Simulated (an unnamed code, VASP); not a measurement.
Cd: VASP beside the unnamed code

Contents of INCAR:

```
SYSTEM = Cd
PREC = Accurate
ENCUT = 500
EDIFF = 1E-6
ISMEAR = 0
SIGMA = 0.15
LREAL = .False.
LASPH = .True.
NELM = 120
ALGO = Normal
ISIF = 2
LWAVE = .False.
LCHARG = .False.
GGA = PE
NBANDS = 19
GGA_COMPAT = .False.
```

The input KPOINTS:

```
Automatic mesh
0
Gamma
  18 18 8
  0 0 0
```

Contents of POSCAR:

```
Cd
1.0
    2.9788725081      0.0000000000      0.0000000000
   -1.4894362540      2.5797792666      0.0000000000
    0.0000000000      0.0000000000      5.8985325000
Cd
2
Direct
    0.3333333333      0.6666666667      0.2500000000
    0.6666666667      0.3333333333      0.7500000000
```

Input for the unnamed code:

```yaml
crystal:
  lattice:
    - [2.9788725081, 0.0, 0.0]
    - [-1.489436254, 2.5797792666, 0.0]
    - [0.0, 0.0, 5.8985325]
  atoms:
    - { symbol: Cd, position: [0.3333333333, 0.6666666667, 0.25] }
    - { symbol: Cd, position: [0.6666666667, 0.3333333333, 0.75] }
basis:
  ecutwfc: 420
kpoints:
  mp_grid: { grid: [18, 18, 8] }
hamiltonian:
  xc: pbe
scf:
  occupations: { method: gaussian, width: 0.15 }
output:
  forces: true
  stress: true
  eigenvalues: true
```

Change from the starting cell: strain +0.000 along x and y, +0.050 along z, atoms carried along.

Alike in both runs: task single point; functional PBE; k mesh 18 × 18 × 8; occupations gaussian, width 0.15 eV; no spin polarisation.

|  | VASP | unnamed code |
| --- | --- | --- |
| version | VASP 6.6.1 | unnamed code |
| potentials or method | VASP PAW PBE potentials, release 64 (Cd) | scalar-relativistic, plane waves, PAW |
| plane-wave cutoff (eV) | 500 | 420 |
| valence electrons in the cell | 24 | 40 |

VASP gave:

```
gap on the k mesh at the Fermi level (eV)                     : none
pressure (GPa)                                                : 1.2
traceless stress, the component that is largest in VASP (GPa) : -1.18
```

Q: What did the unnamed code give for the same quantities?

A: gap on the k mesh at the Fermi level (eV): none; pressure (GPa): 1.0; traceless stress, the component that is largest in VASP (GPa): -1.03.

A gap of «none» marks a metal or a gap that the smearing closes. The functional is the same, so the differences come from potentials, cutoffs and numerics. VASP's potentials hold 24 valence electrons a cell and the unnamed code's 40, so a difference there can come from the potentials and not from the codes.

Time and hardware:

- unnamed code: 6.2 s of wall time on 1 thread of an Arm Neoverse V2, started by `dft run input.yaml --threads 1 --pin off --max-ram 2560MiB --backend cpu --events-out ev --progress --plain --runs-dir out`.

Each time is that of a single run on a host shared with other jobs, which can slow it. A run may also have computed things that aren't shown. The unnamed code was a development build.
